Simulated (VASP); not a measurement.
# SiO2 in VASP: notebook

SiO2 is run at these levels: PBE+D3(BJ); tasks: single point, relaxation of cell and atoms.

Program: VASP 6.6.1. These are calculated values, not measurements. Logs are shortened: lines on timing, memory, paths and dates and some standing lists are left out, and cuts for length are marked.

### 1 The cell of the first run

Symmetry: P6_3mc, No. 186, hexagonal system. The conventional cell has a = 2.687 Å, b = 2.687 Å, c = 9.171 Å, α = 90.00°, β = 90.00°, γ = 120.00°. Si (site symmetry 3m) has 6 O at 1.80 Å within 2.4 Å. Within 2.4 Å of O (site symmetry 3m) lie 3 Si at 1.80 Å and 3 O at 2.40 Å. O (site symmetry 3m) has 3 Si at 1.80 Å and 3 O at 2.40 Å within 2.4 Å.

### 2 Single point, PBE+D3(BJ)

INCAR

```
SYSTEM = SiO2
PREC = Accurate
ENCUT = 520
EDIFF = 1E-7
ISMEAR = 0
SIGMA = 0.1
LREAL = .False.
LASPH = .True.
NELM = 80
ALGO = Normal
ISIF = 2
LWAVE = .False.
LCHARG = .True.
GGA = PE
IVDW = 12
LELF = .True.
LVHAR = .True.
NBANDS = 44
```

KPOINTS

```
Automatic mesh
0
Gamma
  6 4 2
  0 0 0
```

POSCAR

```
SiO2
1.0
    2.6869742012      0.0000000000      0.0000000000
    0.0000000000      4.6539758352      0.0000000000
    0.0000000000      0.0000000000      9.1712618967
Si O
4 8
Direct
    0.0000000000      0.3333333333      0.1011144966
    0.5000000000      0.8333333333      0.1011144966
    0.5000000000      0.1666666667      0.6011144966
    1.0000000000      0.6666666667      0.6011144966
    1.0000000000      0.0000000000      0.2008706040
    0.5000000000      0.5000000000      0.2008706040
    0.5000000000      0.1666666667      0.0012992394
    1.0000000000      0.6666666667      0.0012992394
    0.5000000000      0.5000000000      0.7008706040
    1.0000000000      0.0000000000      0.7008706040
    0.0000000000      0.3333333333      0.5012992394
    0.5000000000      0.8333333333      0.5012992394
```

Potentials or basis: VASP PAW PBE potentials, release 64 (Si, O).

Launch:

```console
cat potpaw_PBE.64/Si/POTCAR potpaw_PBE.64/O/POTCAR > POTCAR
mpirun -np 1 vasp_std > vasp.out
```

OUTCAR:

```text
SYSTEM = SiO2
   PREC = Accurate
   ENCUT = 520
   EDIFF = 1E-7
   ISMEAR = 0
   LREAL = .False.
   LASPH = .True.
   NELM = 80
   ISIF = 2
   GGA = PE
   IVDW = 12
 IVDW          = 12

 ion  position               nearest neighbor table
   1  0.000  0.333  0.101-   5 1.80   6 1.80   6 1.80   7 1.80   7 1.80   8 1.80   2 2.69   2 2.69
                             2 2.69   2 2.69
   2  0.500  0.833  0.101-   6 1.80   5 1.80   5 1.80   8 1.80   8 1.80   7 1.80   1 2.69   1 2.69
                             1 2.69   1 2.69
   3  0.500  0.167  0.601-   9 1.80  10 1.80  10 1.80  11 1.80  11 1.80  12 1.80   4 2.69   4 2.69
                             4 2.69   4 2.69
   4  0.000  0.667  0.601-  10 1.80   9 1.80   9 1.80  12 1.80  12 1.80  11 1.80   3 2.69   3 2.69
                             3 2.69   3 2.69
   5  0.000  0.000  0.201-   1 1.80   2 1.80   2 1.80
   6  0.500  0.500  0.201-   2 1.80   1 1.80   1 1.80
   7  0.500  0.167  0.001-   1 1.80   1 1.80   2 1.80
   8  0.000  0.667  0.001-   2 1.80   2 1.80   1 1.80
   9  0.500  0.500  0.701-   3 1.80   4 1.80   4 1.80
  10  0.000  0.000  0.701-   4 1.80   3 1.80   3 1.80
  11  0.000  0.333  0.501-   3 1.80   3 1.80   4 1.80
  12  0.500  0.833  0.501-   4 1.80   4 1.80   3 1.80

  LATTYP: Found a simple orthorhombic cell.
 ALAT       =     2.6869742012
 B/A-ratio  =     1.7320508076
 C/A-ratio  =     3.4132303513

  Lattice vectors:

 A1 = (   2.6869742012,   0.0000000000,   0.0000000000)
 A2 = (   0.0000000000,   4.6539758352,   0.0000000000)
 A3 = (   0.0000000000,   0.0000000000,   9.1712618967)

Analysis of symmetry for initial positions (statically):
=====================================================================
 Subroutine PRICEL returns following result:

  LATTYP: Found a hexagonal cell.
 ALAT       =     2.6869742012
 C/A-ratio  =     3.4132303513

  Lattice vectors:

 A1 = (  -2.6869742012,   0.0000000000,   0.0000000000)
 A2 = (   1.3434871006,  -2.3269879176,   0.0000000000)
 A3 = (   0.0000000000,   0.0000000000,   9.1712618967)

   2 primitive cells build up your supercell.

 Routine SETGRP: Setting up the symmetry group for a
 simple orthorhombic supercell.

 Subroutine GETGRP returns: Found  4 space group operations
 (whereof  2 operations were pure point group operations)
 out of a pool of  8 trial point group operations.

The static configuration has the point symmetry C_1h.
 The point group associated with its full space group is C_2v.

Analysis of symmetry for dynamics (positions and initial velocities):
=====================================================================
 Subroutine PRICEL returns following result:

  LATTYP: Found a hexagonal cell.
 ALAT       =     2.6869742012
 C/A-ratio  =     3.4132303513

  Lattice vectors:

 A1 = (  -2.6869742012,   0.0000000000,   0.0000000000)
 A2 = (   1.3434871006,  -2.3269879176,   0.0000000000)
 A3 = (   0.0000000000,   0.0000000000,   9.1712618967)

   2 primitive cells build up your supercell.

 Routine SETGRP: Setting up the symmetry group for a
 simple orthorhombic supercell.

 Subroutine GETGRP returns: Found  4 space group operations
 (whereof  2 operations were pure point group operations)
 out of a pool of  8 trial point group operations.

The dynamic configuration has the point symmetry C_1h.
 The point group associated with its full space group is C_2v.

 Subroutine INISYM returns: Found  4 space group operations
 (whereof  2 operations are pure point group operations),
 and found     2 'primitive' translations

----------------------------------------------------------------------------------------

                                     Primitive cell

  volume of cell :      57.3438

  direct lattice vectors                    reciprocal lattice vectors
    -2.686974201  0.000000000  0.000000000    -0.372165836 -0.214870046  0.000000000
     1.343487101 -2.326987918  0.000000000    -0.000000000 -0.429740091  0.000000000
     0.000000000  0.000000000  9.171261897     0.000000000  0.000000000  0.109036249

  length of vectors
     2.686974201  2.686974201  9.171261897     0.429740091  0.429740091  0.109036249

  position of ions in fractional coordinates (direct lattice)
     0.666666667  0.333333333  0.101114497
     0.333333333  0.666666667  0.601114497
     0.000000000  0.000000000  0.200870604
     0.333333333  0.666666667  0.001299239
     0.000000000  0.000000000  0.700870604
     0.666666667  0.333333333  0.501299239

  ion indices of the primitive-cell ions
   primitive index   ion index
                 1           1
                 2           4
                 3           5
                 4           8
                 5          10
                 6          11

----------------------------------------------------------------------------------------

 KPOINTS: Automatic mesh

Automatic generation of k-mesh.
 Grid dimensions read from file:
 generate k-points for:    6    4    2

 Generating k-lattice:

  Cartesian coordinates                     Fractional coordinates (reciprocal lattice)
     0.062027639  0.000000000  0.000000000     0.166666667  0.000000000  0.000000000
     0.000000000  0.053717511  0.000000000     0.000000000  0.250000000  0.000000000
     0.000000000  0.000000000  0.054518125     0.000000000  0.000000000  0.500000000

  Length of vectors
     0.062027639  0.053717511  0.054518125

  Shift w.r.t. Gamma in fractional coordinates (k-lattice)
     0.000000000  0.000000000  0.000000000

 Subroutine IBZKPT returns following result:
 ===========================================

 Found     24 irreducible k-points:

 Following reciprocal coordinates:
            Coordinates               Weight
  0.000000  0.000000  0.000000      1.000000
  0.166667  0.000000  0.000000      2.000000
  0.333333  0.000000  0.000000      2.000000
  0.500000  0.000000  0.000000      1.000000
  0.000000  0.250000  0.000000      2.000000
  0.166667  0.250000  0.000000      4.000000
[... 16 lines left out ...]
  0.333333  0.500000  0.500000      2.000000
  0.500000  0.500000  0.500000      1.000000
   k-points           NKPTS =     24   k-points in BZ     NKDIM =     24   number of bands    NBANDS=     44
   number of dos      NEDOS =    301   number of ions     NIONS =     12
   total plane-waves  NPLWV =  50400
   dimension x,y,z NGX =    20 NGY =   36 NGZ =   70
   dimension x,y,z NGXF=    40 NGYF=   72 NGZF=  140
   ions per type =               4   8
   NGX,Y,Z   is equivalent  to a cutoff of  12.37, 12.86, 12.69 a.u.
   NGXF,Y,Z  is equivalent  to a cutoff of  24.75, 25.72, 25.38 a.u.
 SYSTEM =  SiO2
   PREC   = accura    normal or accurate (medium, high low for compatibility)
   ISTART =      0    job   : 0-new  1-cont  2-samecut
   ICHARG =      2    charge: 1-file 2-atom 10-const
   ISPIN  =      1    spin polarized calculation?
   LNONCOLLINEAR =      F non collinear calculations
   LSORBIT =      F    spin-orbit coupling
   LASPH  =      T    aspherical Exc in radial PAW
   ENCUT  =  520.0 eV  38.22 Ry    6.18 a.u.   5.00  8.65 17.05*2*pi/ulx,y,z
   NELM   =     80;   NELMIN=  2; NELMDL= -5     # of ELM steps
   EDIFF  = 0.1E-06   stopping-criterion for ELM
   LREAL  =      F    real-space projection
   EDIFFG = 0.1E-05   stopping-criterion for IOM
   NSW    =      0    number of steps for IOM
   IBRION =     -1    ionic relax: 0-MD 1-quasi-New 2-CG
   NFREE  =      0    steps in history (QN), initial steepest desc. (CG)
   ISIF   =      2    stress and relaxation
   ISYM   =      2    0-nonsym 1-usesym 2-fastsym
   POTIM  = 0.5000    time-step for ionic-motion
   TEBEG  =    0.0;   TEEND  =   0.0 temperature during run
   PSTRESS=    0.0 pullay stress
   NELECT =      64.0000    total number of electrons
   NUPDOWN=      -1.0000    fix difference up-down
   EMIN   =  10.00;   EMAX   =-10.00  energy-range for DOS
   EFERMI =   0.00;   METHOD = LEGACY
   ISMEAR =     0;   SIGMA  =   0.10  broadening in eV -4-tet -1-fermi 0-gaus
   EFERMI_NEDOS =   21; number of points for ismear=-14 and -15
   IALGO  =     38    algorithm
   IMIX   =      4    mixing-type and parameters
     AMIX     =   0.40;   BMIX     =  1.00
     AMIX_MAG =   1.60;   BMIX_MAG =  1.00
  volume/ion in A,a.u.               =       9.56        64.50
  Fermi-wavevector in a.u.,A,eV,Ry     =   1.347812  2.546995 24.716297  1.816597
  Thomas-Fermi vector in A             =   2.475532
   LORBIT       =      0    0 simple, 1 ext, 2 COOP (PROOUT), +10 PAW based schemes
   GGA     = PE    functional components
   LHFCALC =     F    Hartree Fock is set to
   AEXX    =    0.0000 exact exchange contribution
   IVDW    =    12    specifies the selected vdW correction
   LEPSILON=     F    determine dielectric tensor
   LRPA    =     F    only Hartree local field effects (RPA)
 non-spin polarized calculation
 Gauss-broadening in eV      SIGMA  =   0.10
  energy-cutoff  :      520.00
  volume of cell :      114.69
 maximum number of plane-waves:      3126
 NGX is ok and might be reduce to    20
   NGX =  9   NGY = 17   NGZ = 35

 number of electron      63.9999994 magnetization

 Free energy of the ion-electron system (eV)
  ---------------------------------------------------
  ext. energy  EPLUGINS =         0.00000000
  ---------------------------------------------------
  free energy    TOTEN  =       -90.90434843 eV

  energy without entropy =      -90.90434843  energy(sigma->0) =      -90.90434843

 E-fermi :   4.6665     XC(G=0): -10.7682

 val. band max:        4.1969358547   @ k =   0.1667   0.0000   0.0000
 cond. band min:      10.3356515220   @ k =   0.0000   0.0000   0.0000
 fundamental gap:      6.1387156673
 Fermi energy:         4.6665373735

 k-point     1 :       0.0000    0.0000    0.0000
  band No.  band energies     occupation
      1     -17.3229      2.00000
      2     -17.2529      2.00000
      3     -14.4709      2.00000
      4     -14.4434      2.00000
      5     -13.5884      2.00000
      6     -13.4135      2.00000
[... 1117 lines left out ...]
     43      16.6516      0.00000
     44      16.6516      0.00000

------------------------ aborting loop because EDIFF is reached ----------------------------------------

 Edisp (eV)   -2.24782

 E8    (eV) :    -0.7537

  FORCE on cell =-STRESS in cart. coord.  units (eV):
  Direction    XX          YY          ZZ          XY          YZ          ZX
  --------------------------------------------------------------------------------------
  -------------------------------------------------------------------------------------
  Total       0.60215     0.58700    -0.09476     0.00000     0.00000     0.00000
  in kB       8.41193     8.20035    -1.32380     0.00000     0.00000     0.00000
  external pressure =        5.10 kB  Pullay stress =        0.00 kB

 VOLUME and BASIS-vectors are now :
 -----------------------------------------------------------------------------
  energy-cutoff  :      520.00
  volume of cell :      114.69
      direct lattice vectors                 reciprocal lattice vectors
     2.686974201  0.000000000  0.000000000     0.372165836  0.000000000  0.000000000
     0.000000000  4.653975835  0.000000000     0.000000000  0.214870046  0.000000000
     0.000000000  0.000000000  9.171261897     0.000000000  0.000000000  0.109036249

 POSITION                                       TOTAL-FORCE (eV/Angst)
 -----------------------------------------------------------------------------------
      0.00000      1.55133      0.92735         0.000000      0.000003     -0.000326
      1.34349      3.87831      0.92735         0.000000      0.000003     -0.000326
      1.34349      0.77566      5.51298         0.000000     -0.000003     -0.000326
      0.00000      3.10265      5.51298         0.000000     -0.000003     -0.000326
      0.00000      0.00000      1.84224        -0.000000      0.000172      0.015257
      1.34349      2.32699      1.84224        -0.000000      0.000172      0.015257
      1.34349      0.77566      0.01192        -0.000000     -0.000195     -0.014931
      0.00000      3.10265      0.01192        -0.000000     -0.000195     -0.014931
      1.34349      2.32699      6.42787         0.000000     -0.000172      0.015257
      0.00000      0.00000      6.42787         0.000000     -0.000172      0.015257
      0.00000      1.55133      4.59755        -0.000000      0.000195     -0.014931
      1.34349      3.87831      4.59755        -0.000000      0.000195     -0.014931
 -----------------------------------------------------------------------------------
    total drift:                                0.000000      0.000000      0.000469

  FREE ENERGIE OF THE ION-ELECTRON SYSTEM (eV)
  ---------------------------------------------------
  free  energy   TOTEN  =       -93.1521659145 eV

  energy  without entropy=      -93.1521659145  energy(sigma->0) =      -93.15216591
```

It took 59 s on 1 thread of Intel Xeon 6975P-C (Granite Rapids), shared host; peak memory 0.26 GiB.

What came out:

* Free energy: -93.1522 eV
* Pressure: 0.5 GPa
* Largest force: 0.015 eV/Å
* Band gap on the k mesh: 6.14 eV
* Dispersion energy per atom: -0.187 eV

Forces in eV/Å, atoms in the order of the input:
```
Si   0.000  0.000  0.000
Si   0.000  0.000  0.000
Si   0.000  0.000  0.000
Si   0.000  0.000  0.000
O    0.000  0.000  0.015
O    0.000  0.000  0.015
O    0.000  0.000 -0.015
O    0.000  0.000 -0.015
O    0.000  0.000  0.015
O    0.000  0.000  0.015
O    0.000  0.000 -0.015
O    0.000  0.000 -0.015
```

Stress tensor (GPa, compression positive):
```
 0.84  0.00  0.00
 0.00  0.82  0.00
 0.00  0.00 -0.13
```

Levels at points of the mesh, in eV from the valence-band top:
| k point | band 30 | band 31 | band 32 | band 33 | band 34 | band 35 |
| --- | --- | --- | --- | --- | --- | --- |
| (0.00, 0.00, 0.00) | -1.23 | -1.00 | -0.25 | 6.14 | 7.08 | 7.72 |
| (0.50, 0.00, 0.00) | -0.63 | -0.55 | -0.55 | 9.86 | 9.86 | 9.87 |
| (0.00, 0.50, 0.00) | -0.75 | -0.12 | -0.12 | 8.47 | 8.47 | 8.57 |
| (0.50, 0.50, 0.00) | -1.33 | -1.00 | -1.00 | 7.72 | 7.72 | 7.75 |
| (0.00, 0.00, 0.50) | -1.19 | -0.87 | -0.87 | 6.60 | 6.60 | 7.75 |
| (0.50, 0.00, 0.50) | -0.56 | -0.56 | -0.56 | 9.86 | 9.86 | 9.86 |
| (0.00, 0.50, 0.50) | -0.39 | -0.39 | -0.39 | 8.53 | 8.53 | 8.53 |
| (0.50, 0.50, 0.50) | -1.19 | -1.19 | -1.19 | 7.75 | 7.75 | 7.75 |

A k mesh can miss the band edges. As with any semilocal functional, this PBE gap is likely too small.

### 3 Single point, PBE+D3(BJ)

INCAR

```
SYSTEM = SiO2
PREC     = Accurate       ! precision mode
ENCUT    = 520            ! plane-wave cutoff, eV
EDIFF    = 1E-7           ! SCF threshold, eV
ISMEAR   = 0              ! smearing method
SIGMA    = 0.1            ! smearing width, eV
LREAL    = .FALSE.        ! projectors in reciprocal space
LASPH    = .TRUE.         ! aspherical terms in the spheres
NELM     = 60             ! most SCF steps
ALGO     = Normal         ! electronic algorithm
ISIF     = 2              ! what is computed and relaxed
LWAVE    = .FALSE.        ! write WAVECAR
LCHARG   = .FALSE.        ! write CHGCAR
GGA      = PE             ! functional
IVDW     = 12             ! dispersion correction
NBANDS   = 44             ! bands
```

KPOINTS

```
Automatic mesh
0
G
  6 4 2
  0 0 0
```

POSCAR

```
SiO2
1.0
    2.6870262150      0.0000207565      0.0049489016
    0.0000367242      4.6538639073      0.0014640967
    0.0172964175      0.0029205386      9.1576570234
Si O
4 8
Direct
    0.0000231829      0.3333868910      0.1011700892
    0.5000189992      0.8333857046      0.1011547202
    0.4999917854      0.1666134122      0.6010609789
    1.0000122316      0.6666123153      0.6010558096
    0.9987669688     -0.0000621360      0.2010731528
    0.4987834249      0.4999388650      0.2010798611
    0.5012499405      0.1668630986      0.0012150105
    1.0012487119      0.6668292790      0.0012085202
    0.4986999909      0.4998273571      0.7009694287
    0.9987206506     -0.0001824878      0.7009601376
    0.0012372750      0.3334061657      0.5010968436
    0.5012468382      0.8333815354      0.5010928075
```

Potentials or basis: VASP PAW PBE potentials, release 64 (Si, O).

Launch:

```console
cat potpaw_PBE.64/Si/POTCAR potpaw_PBE.64/O/POTCAR > POTCAR
mpirun -np 1 vasp_std > vasp.out
```

Wall time 72 s (1 thread of Intel Xeon 6975P-C (Granite Rapids), shared host); peak memory 0.26 GiB.

Results (log left out):

| Quantity | Value |
| --- | --- |
| Free energy | -93.1520 eV |
| Pressure | 0.5 GPa |
| Largest force | 0.016 eV/Å |
| Band gap on the k mesh | 6.14 eV |
| Dispersion energy per atom | -0.188 eV |

Forces in eV/Å, atoms in the order of the input:
```
Si   0.000  0.000  0.004
Si   0.000  0.001  0.005
Si   0.000  0.000 -0.001
Si  -0.002 -0.001  0.000
O    0.000 -0.001  0.011
O   -0.001  0.001  0.011
O    0.001 -0.002 -0.016
O    0.001  0.001 -0.015
O    0.002 -0.001  0.012
O    0.001  0.000  0.014
O    0.000 -0.001 -0.012
O    0.000  0.002 -0.012
```

Stress tensor (GPa, compression positive):
```
 0.84  0.00 -0.03
 0.00  0.83 -0.01
-0.03 -0.01 -0.09
```

Levels at points of the mesh, in eV from the valence-band top:
| k point | band 29 | band 30 | band 31 | band 32 | band 33 | band 34 | band 35 | band 36 |
| --- | --- | --- | --- | --- | --- | --- | --- | --- |
| (0.00, 0.00, 0.00) | -1.24 | -1.24 | -1.00 | -0.24 | 6.14 | 7.08 | 7.72 | 7.75 |
| (0.50, 0.00, 0.00) | -0.63 | -0.63 | -0.55 | -0.55 | 9.86 | 9.86 | 9.87 | 9.87 |
| (0.00, 0.50, 0.00) | -0.75 | -0.75 | -0.12 | -0.12 | 8.46 | 8.46 | 8.56 | 8.56 |
| (0.50, 0.50, 0.00) | -1.33 | -1.33 | -1.00 | -1.00 | 7.72 | 7.72 | 7.75 | 7.75 |
| (0.00, 0.00, 0.50) | -1.20 | -1.19 | -0.88 | -0.87 | 6.60 | 6.60 | 7.75 | 7.75 |
| (0.50, 0.00, 0.50) | -0.57 | -0.57 | -0.56 | -0.56 | 9.86 | 9.86 | 9.86 | 9.86 |
| (0.00, 0.50, 0.50) | -0.39 | -0.39 | -0.39 | -0.39 | 8.52 | 8.52 | 8.52 | 8.52 |
| (0.50, 0.50, 0.50) | -1.20 | -1.20 | -1.19 | -1.19 | 7.75 | 7.75 | 7.75 | 7.75 |

A k mesh can miss the band edges. A hybrid or GW would open this gap; PBE tends to underestimate it.

(Continued in part 2 of 2.)
